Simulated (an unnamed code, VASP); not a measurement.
One calculation of SnO, two programs

Contents of POSCAR:

```
SnO
1.0
    4.1192580824      0.0000000000      0.0000000000
   -2.0596290412      3.5673821441      0.0000000000
    0.0000000000      0.0000000000      5.4112127449
Sn O
2 2
Direct
    0.6666666667      0.3333333333      0.4904613275
    0.3333333333      0.6666666667     -0.0095386725
    0.6666666667      0.3333333333      0.8898486725
    0.3333333333      0.6666666667      0.3898486725
```

File INCAR.step1:

```
PREC = Accurate
ENCUT = 600
ISMEAR = 0
SIGMA = 0.02
LREAL = False
LASPH = True
NELM = 80
GGA = PE
ALGO = Normal
EDIFF = 1E-4
LWAVE = True
LCHARG = False
```

INCAR.step2

```
PREC = Accurate
ENCUT = 600
EDIFF = 1E-7
ISMEAR = 0
SIGMA = 0.02
LREAL = False
LASPH = True
NELM = 80
ALGO = Normal
ISIF = 3
LWAVE = False
LCHARG = False
METAGGA = R2SCAN
LMIXTAU = True
IBRION = 2
NSW = 80
EDIFFG = -0.01
ISTART = 1
```

KPOINTS

```
regular mesh
0
Gamma
  12 12 6
```

Input for the unnamed code:

```yaml
crystal:
  lattice:
    - [4.1192580824, 0.0, 0.0]
    - [-2.0596290412, 3.5673821441, 0.0]
    - [0.0, 0.0, 5.4112127449]
  atoms:
    - { symbol: Sn, position: [0.6666666667, 0.3333333333, 0.4904613275] }
    - { symbol: Sn, position: [0.3333333333, 0.6666666667, -0.0095386725] }
    - { symbol: O, position: [0.6666666667, 0.3333333333, 0.8898486725] }
    - { symbol: O, position: [0.3333333333, 0.6666666667, 0.3898486725] }
basis:
  ecutwfc: 500
kpoints:
  mp_grid: { grid: [12, 12, 6] }
hamiltonian:
  xc: r2scan
scf:
  occupations: { method: gaussian, width: 0.02 }
output:
  forces: true
  stress: true
  eigenvalues: true
relax:
  adjacent_minimum: "off"
  f_tol: 0.01
  max_steps: 60
  cell: { stress_tol: 0.1 }
```

Alike in both runs: task relaxation of cell and atoms; functional r2SCAN; k mesh 12 × 12 × 6; occupations gaussian, width 0.02 eV; no spin polarisation.

|  | VASP | unnamed code |
| --- | --- | --- |
| version | VASP 6.6.1 | unnamed code |
| potentials or method | VASP PAW PBE potentials, release 64 (Sn_d, O) | scalar-relativistic, plane waves, PAW |
| plane-wave cutoff (eV) | 600 | 500 |
| valence electrons in the cell | 40 | 40 |

The unnamed code gave:

```
gap on the k mesh at the Fermi level, each at its own relaxed structure (eV)  : 1.24
relaxed volume (Å³/atom)                                                      : 20.00
relaxed length of the cell vector where the two differ most in proportion (Å) : 5.394
```

Task: Estimate VASP's values.

Result: gap on the k mesh at the Fermi level, each at its own relaxed structure (eV): 1.24; relaxed volume (Å³/atom): 20.03; relaxed length of the cell vector where the two differ most in proportion (Å): 5.407.

VASP's potentials were made for PBE, not for r2SCAN.

How long it took:

- unnamed code: 220 s of wall time on 1 thread of an Intel Xeon at 2.5 GHz (Skylake/Cascade Lake), started by `dft run input.yaml --threads 1 --pin off --max-ram 2560MiB --backend cpu --events-out ev --progress --plain --runs-dir out`.

Each time is that of a single run on a host shared with other jobs, which can slow it. The unnamed code's time covers its whole relaxation, of 5 steps. The unnamed code was a development build.
